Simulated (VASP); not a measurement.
Re:

```
Re
1.0
     2.76080    0.00000    0.00000
    -1.38040    2.39092    0.00000
     0.00000    0.00000    4.45820
Re
2
Direct
  0.33333 0.66667 0.25000
  0.66667 0.33333 0.75000
```

Base run:

```yaml
Program: VASP 6.6.1
Functional: PBEsol
Potentials_or_basis: VASP PAW PBE potentials, release 64 (Re)
Cutoff: 600 eV
k_mesh: 10 × 10 × 5
Occupations: fermi-dirac, width 0.15 eV
Spin: no spin polarisation
```

Its results: pressure -3.9 GPa.

**Question.** The run is repeated on the same cell with these changes: spin from no spin polarisation to non-collinear spin, zero start, spin-orbit coupling; further incar settings from ALGO = Normal; EDIFF = 1e-06; NBANDS = 14 to ALGO = Normal; EDIFF = 1e-06; NBANDS = 26. What comes out?

**Answer.** Pressure -3.2 GPa; net moment 0.00 μB per cell.

Caveats: the cell stands under tension; the PAW data sets were made with another functional, which shifts forces and pressure a little.

Wall time of the runs with 2 atoms in the input: PBEsol single point, 20 s; PBEsol single point with spin-orbit coupling, 2.2 min. They ran on one MPI rank of Intel Xeon (Emerald Rapids). The times give a sense of scale, and aren't a controlled comparison. The hosts were shared with other jobs.
